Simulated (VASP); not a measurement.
Wanted: the native input for a VASP 6.6.1 run.

- Task: electric field gradients
- Functional: LDA
- Potentials or basis: VASP PAW LDA potentials, release 64 (Ba_sv, O)
- Cutoff: 520 eV
- k mesh: 8 × 8 × 8
- Occupations: fermi-dirac, width 0.02 eV
- Spin: no spin polarisation
- Dipole correction: no
- Further INCAR settings: ALGO = Normal; EDIFF = 1e-08; NBANDS = 15

The structure of BaO lies in POSCAR:

```
BaO
1.0
    0.0000000000      2.6938617990      2.6938617990
    2.6938617990      0.0000000000      2.6938617990
    2.6938617990      2.6938617990      0.0000000000
Ba O
1 1
Direct
    0.0000000000      0.0000000000      0.0000000000
    0.5000000000      0.5000000000      0.5000000000
```

This cell differs from its parent crystal: volume scaled by 0.94.

The input as run:

INCAR

```
ALGO = Normal ; EDIFF = 1E-8
ENCUT = 520 ; GGA_COMPAT = F
ISIF = 2 ; ISMEAR = -1
LASPH = T ; LCHARG = F
LEFG = T ; LREAL = F
LWAVE = F ; NBANDS = 15
NELM = 120 ; PREC = Accurate
SIGMA = 0.02
```

KPOINTS

```
k-points
0
Gamma
  8 8 8
```

Potentials or basis: VASP PAW LDA potentials, release 64 (Ba_sv, O).

Launch:

```console
$ cat potpaw_LDA.64/Ba_sv/POTCAR potpaw_LDA.64/O/POTCAR > POTCAR
$ mpirun -np 1 vasp_std > vasp.out
```

Results of the run:

```yaml
Pressure: 4.9 GPa
Band_gap_on_the_k_mesh: 1.48 eV, direct
```

Caveat: without QUAD_EFG the Cq values of the log hold for a quadrupole moment of 1 mb, not for the nuclei; spin-orbit coupling is left out, which moves the levels of the heavy elements.

It took 33 s on 1 thread of Intel Xeon 8259CL, with other jobs on the host, peak memory 0.15 GiB.
